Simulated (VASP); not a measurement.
Here is a VASP 6.6.1 calculation.

Contents of INCAR:

```
ALGO = Normal ; EDIFF = 1E-6
ENCUT = 400 ; GGA = PE
GGA_COMPAT = F ; ISIF = 2
ISMEAR = 0 ; LASPH = T
LCHARG = T ; LELF = T
LREAL = F ; LVHAR = T
LWAVE = F ; NBANDS = 32
NELM = 120 ; NELMDL = -8
PREC = Accurate ; SIGMA = 0.05
```

File KPOINTS:

```
k-points
0
Gamma
  18 18 1
```

Contents of POSCAR:

```
Bi2Te2Se
1.0
    4.3219375200      0.0000000000      0.0000000000
   -2.1609687600      3.7429076900      0.0000000000
    0.0000000000      0.0000000000     20.2239031300
Bi Te Se
2 2 1
Direct
    0.6666666700      0.3333333300      0.4083160100
    0.3333333300      0.6666666700      0.5916839900
    0.3333333300      0.6666666700      0.3214018600
    0.6666666700      0.3333333300      0.6785981400
    0.0000000000      0.0000000000      0.5000000000
```

Potentials or basis: VASP PAW PBE potentials, release 64 (Bi_d, Te, Se).

Command:

```console
$ cat potpaw_PBE.64/Bi_d/POTCAR potpaw_PBE.64/Te/POTCAR potpaw_PBE.64/Se/POTCAR > POTCAR
$ mpirun -np 1 vasp_std > vasp.out
```

Q: What does it give for the band gap on the k mesh?

A: 0.85 eV, indirect (least direct gap 1.21 eV).

Q: Estimate the largest force.

A: 0.118 eV/Å.

Forces in eV/Å, atoms in the order of the input:
```
Bi   0.000  0.000  0.008
Bi   0.000  0.000 -0.008
Te   0.000  0.000 -0.118
Te   0.000  0.000  0.118
Se   0.000  0.000  0.000
```

Caveat: spin-orbit coupling is left out, which moves the levels of the heavy elements.

Time and hardware: the PBE single point behind this (5 atoms in its input) took 8.5 min of wall time on one MPI rank of Intel Xeon 6975P-C. The host was shared, so the time is rough.
